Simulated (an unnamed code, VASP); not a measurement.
Given: the input of a run of the unnamed code on GaP.

Contents of input.yaml:

```yaml
crystal:
  lattice:
    - [1.9558832007, 1.1292296924, 6.4733994878]
    - [-1.9558832007, 1.1292296924, 6.4733994878]
    - [0.0, -2.2584593848, 6.4733994878]
  atoms:
    - { symbol: Ga, position: [0.564628, 0.564628, 0.564628] }
    - { symbol: Ga, position: [0.435372, 0.435372, 0.435372] }
    - { symbol: P, position: [0.942611, 0.942611, 0.942611] }
    - { symbol: P, position: [0.057389, 0.057389, 0.057389] }
kpoints:
  mp_grid: { grid: [8, 8, 8] }
scf:
  occupations: { method: fermi_dirac, width: 0.05 }
hamiltonian:
  xc: pbesol
  pseudopotentials: { kind: all_electron, lapw: { basis_error: 0.002 } }
output:
  forces: true
  stress: true
  eigenvalues: true
```

Potentials or basis: all-electron LAPW, scalar-relativistic.

Command:

```sh
$ dft run input.yaml --threads 2 --pin off --max-ram 6144MiB --backend cpu --events-out ev --progress --plain --runs-dir out
```

Question: Translate it to VASP 6.6.1. Potentials there: VASP PAW PBE potentials, release 64 (Ga_d, P).

Answer: As run (the cutoff follows the program's own potentials):

INCAR

```
ALGO     = Normal         # electronic algorithm
EDIFF    = 1E-6           # SCF threshold, eV
ENCUT    = 520            # plane-wave cutoff, eV
GGA      = PS             # functional
ISIF     = 2              # what is computed and relaxed
ISMEAR   = -1             # smearing method
LASPH    = T              # aspherical terms in the spheres
LCHARG   = T              # write CHGCAR
LELF     = T              # ELF
LREAL    = F              # projectors in reciprocal space
LVHAR    = T            
LWAVE    = F              # write WAVECAR
NBANDS   = 26             # bands
NELM     = 80             # most SCF steps
PREC     = Accurate       # precision mode
SIGMA    = 0.05           # smearing width, eV
```

The input KPOINTS:

```
k-points
0
Gamma
  8 8 8
```

POSCAR

```
GaP
1.0
    1.9558832007      1.1292296924      6.4733994878
   -1.9558832007      1.1292296924      6.4733994878
    0.0000000000     -2.2584593848      6.4733994878
Ga P
2 2
Direct
    0.5646280000      0.5646280000      0.5646280000
    0.4353720000      0.4353720000      0.4353720000
    0.9426110000      0.9426110000      0.9426110000
    0.0573890000      0.0573890000      0.0573890000
```

Potentials or basis: VASP PAW PBE potentials, release 64 (Ga_d, P).

Launch:

```bash
$ cat potpaw_PBE.64/Ga_d/POTCAR potpaw_PBE.64/P/POTCAR > POTCAR
$ mpirun -np 1 vasp_std > vasp.out
```

Both were run:

|  | VASP | unnamed code | unnamed code less VASP |
| --- | --- | --- | --- |
| gap on the k mesh at the Fermi level (eV) | 0.73 | 0.73 | -0.008 |
| least direct gap on the mesh (eV) | 0.98 | 0.98 | +0.004 |
| pressure (GPa) | -4.1 | -4.1 | +0.03 |
| traceless stress, the component that is largest in VASP (GPa) | 0.06 | 0.08 | +0.016 |
| rms of the force components (eV/Å) | 0.017 | 0.021 | +0.0043 |

VASP's potentials were made for PBE, not for PBEsol. Atom by atom the forces differ by 0.006 eV/Å (rms over components). The unnamed code ran all-electron here, and VASP with PAW potentials.

Cost of the runs:

- unnamed code: 38 s of wall time on 2 threads of an AMD EPYC 7R43 (Zen 3), started by `dft run input.yaml --threads 2 --pin off --max-ram 6144MiB --backend cpu --events-out ev --progress --plain --runs-dir out`.

Each run was timed once on a host shared with other jobs, which can slow it. A run may also have computed things that aren't shown. The unnamed code was a development build. These times show the scale of the cost.
